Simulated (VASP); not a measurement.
Here is a VASP 6.6.1 calculation.

Contents of INCAR:

```
PREC     = Accurate       # precision mode
ENCUT    = 500            # plane-wave cutoff, eV
EDIFF    = 1E-6           # SCF threshold, eV
ISMEAR   = 0              # smearing method
SIGMA    = 0.1            # smearing width, eV
LREAL    = F              # projectors in reciprocal space
LASPH    = T              # aspherical terms in the spheres
NELM     = 120            # most SCF steps
ALGO     = Normal         # electronic algorithm
ISIF     = 2              # what is computed and relaxed
LWAVE    = F              # write WAVECAR
LCHARG   = T              # write CHGCAR
GGA      = RP             # functional
LELF     = T              # ELF
LVHAR    = T            
NBANDS   = 40             # bands
GGA_COMPAT= F
```

File KPOINTS:

```
regular mesh
0
Gamma
  6 6 10
```

File POSCAR:

```
InGa3AsP
1.0
    6.4207092012      0.0000000000      0.0000000000
   -3.2103546006      5.5604972785      0.0000000000
    0.0000000000      0.0000000000      3.7547307492
In Ga P As
1 3 1 1
Direct
    0.6666666667      0.3333333333      0.0000000000
    0.6778327941      0.8389163970      0.5000000000
    0.1610836030      0.8389163970      0.5000000000
    0.1610836030      0.3221672059      0.5000000000
    0.0000000000      0.0000000000      0.0000000000
    0.3333333333      0.6666666667      0.0000000000
```

Potentials or basis: VASP PAW PBE potentials, release 64 (In_d, Ga_d, P, As).

The run is started by

```sh
$ cat potpaw_PBE.64/In_d/POTCAR potpaw_PBE.64/Ga_d/POTCAR potpaw_PBE.64/P/POTCAR potpaw_PBE.64/As/POTCAR > POTCAR
$ mpirun -np 1 vasp_std > vasp.out
```

(1) Estimate the band gap on the k mesh.

(2) What does it give for the pressure?

Answers

(1) zero (bands 31 and 32 overlap by 2.22 eV).

(2) 1.6 GPa.

Caveat: the PAW data sets were made with another functional, which shifts forces and pressure a little; spin-orbit coupling is left out, which moves the levels of the heavy elements.

Timing: the RPBE single point behind this (6 atoms in its input) took 5.2 min on one MPI rank of AMD EPYC 7R13. The host was shared, so the time is rough.
